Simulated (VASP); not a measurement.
**Zn2InO: single point with PBE**

The system is Zn2InO.

```
Zn In O
1.0
     3.16762    0.00000    0.00000
    -1.58381    2.74324    0.00000
     0.00000    0.00000    7.15046
Zn In O
2 1 1
Direct
  0.00000 0.00000 0.18211
  0.00000 0.00000 0.81789
  0.66667 0.33333 0.50000
  0.33333 0.66667 0.00000
```

The cell was generated, and may not be a known phase.

| Quantity | Value |
| --- | --- |
| Program | VASP 6.6.1 |
| Task | single point |
| Functional | PBE |
| Potentials or basis | VASP PAW PBE potentials, release 64 (Zn, In_d, O) |
| Cutoff | 520 eV |
| k mesh | 6 × 6 × 4 |
| Occupations | gaussian, width 0.1 eV |
| Spin | collinear spin, ferromagnetic start |
| Starting moments | [0.0, 0.0, 0.0, 1.0] μB |
| Dipole correction | no |
| Further INCAR settings | ALGO = Normal; EDIFF = 1e-07; NBANDS = 34 |

```
Pressure                                              : 0.3 GPa
Largest force                                         : 0.031 eV/Å
Net moment                                            : 0.00 μB per cell
Valence electrons inside the program's atomic spheres : Zn 10.65; In 11.46; O 4.91
```

Forces in eV/Å, atoms in the order of the input:
```
Zn   0.000  0.000  0.031
Zn   0.000  0.000 -0.031
In   0.000  0.000  0.000
O    0.000  0.000  0.000
```

Stress tensor (GPa, compression positive):
```
0.21 0.00 0.00
0.00 0.21 0.00
0.00 0.00 0.39
```

Levels at points of the mesh, in eV from the Fermi level:
Spin up:
| k point | band 18 | band 19 | band 20 | band 21 | band 22 | band 23 | band 24 | band 25 | band 26 | band 27 |
| --- | --- | --- | --- | --- | --- | --- | --- | --- | --- | --- |
| (0.00, 0.00, 0.00) | -6.05 | -2.16 | -2.16 | -2.15 | -1.46 | 5.50 | 6.73 | 10.06 | 10.06 | 12.05 |
| (0.50, 0.00, 0.00) | -4.01 | -3.33 | -2.87 | -2.80 | -0.81 | 2.41 | 3.04 | 4.89 | 6.01 | 7.99 |
| (0.00, 0.00, 0.50) | -5.42 | -4.38 | -2.16 | -2.16 | 1.41 | 2.29 | 10.64 | 10.64 | 10.72 | 11.00 |
| (0.50, 0.00, 0.50) | -4.45 | -3.69 | -2.78 | -1.95 | 0.25 | 0.65 | 3.32 | 5.76 | 5.87 | 6.17 |
Spin down:
```tsv
k point	band 18	band 19	band 20	band 21	band 22	band 23	band 24	band 25	band 26	band 27
(0.00, 0.00, 0.00)	-6.05	-2.16	-2.16	-2.15	-1.46	5.50	6.73	10.06	10.06	12.05
(0.50, 0.00, 0.00)	-4.01	-3.33	-2.87	-2.80	-0.81	2.41	3.04	4.89	6.01	7.99
(0.00, 0.00, 0.50)	-5.42	-4.38	-2.16	-2.16	1.41	2.29	10.64	10.64	10.72	11.00
(0.50, 0.00, 0.50)	-4.45	-3.69	-2.78	-1.95	0.25	0.65	3.32	5.76	5.87	6.17
```

Run time: 33 s on 1 thread of Intel(R) Xeon(R) 6975P-C (Granite Rapids), on a shared host, peak memory 0.24 GiB.

Caveat: the k points lie up to 0.38 Å⁻¹ apart; spin-orbit coupling is left out, which moves the levels of the heavy elements.
